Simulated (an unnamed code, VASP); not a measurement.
**TaBr3F2: VASP beside the unnamed code**

```
Ta Br F
1.0
     2.96602    0.00000    0.00000
     0.00000    2.96602    0.00000
     0.00000    0.00000   14.08454
Ta Br F
1 3 2
Direct
  0.00000 0.00000 0.00000
  0.00000 0.00000 0.77234
  0.00000 0.00000 0.22766
  0.50000 0.50000 0.50000
  0.50000 0.50000 0.91955
  0.50000 0.50000 0.08045
```

Change from the starting cell: species swapped into the Er2Mg3Ru type (P4/mmm, No. 123).

Alike in both runs: functional PBE; k mesh 6 × 6 × 2; occupations gaussian, width 0.1 eV; collinear spin.

The unnamed code relaxed the structure, and its values are those at the end. VASP's run is a single point on that final structure, the one shown.

|  | VASP | unnamed code |
| --- | --- | --- |
| version | VASP 6.6.1 | unnamed code |
| potentials or method | VASP PAW PBE potentials, release 64 (Ta_pv, Br, F) | scalar-relativistic, plane waves, PAW |
| plane-wave cutoff (eV) | 520 | 420 |
| valence electrons in the cell | 46 | 48 |

```csv
,VASP,unnamed code,unnamed code less VASP
gap on the k mesh at the Fermi level (eV),none,none,-
pressure (GPa),0.2,0.1,-0.01
rms of the force components (eV/Å),0.007,0.001,-0.0062
net moment per atom (μB),0.03,0.03,0.000
size of the moment on the site where the two differ most (μB),0.15,0.11,-0.039
```

Site moments also hang on the region over which each program counts them. A gap of «none» marks a metal or a gap that the smearing closes. With one functional, cell and mesh, what is left measures potentials, basis and numerics. VASP's potentials hold 46 valence electrons a cell and the unnamed code's 48, so a difference there can come from the potentials and not from the codes.

Neither program's run includes spin-orbit coupling.

Cost of the runs:

|  | VASP | unnamed code |
| --- | --- | --- |
| wall time | not given | 116 s |
| run on | 1 core | 1 thread |
| processor | Intel Xeon Platinum 8488C (Sapphire Rapids) | Intel Xeon at 2.5 GHz (Skylake/Cascade Lake) |
| launch command | `mpirun -np 1 vasp_std > vasp.out` | `dft run input.yaml --threads 1 --pin off --max-ram 2560MiB --backend cpu --events-out ev --progress --plain --runs-dir out` |

Each run was timed once on a host shared with other jobs, which can slow it. The unnamed code's time covers its whole relaxation, of 5 steps. The unnamed code was a development build. These times show the scale of the cost.
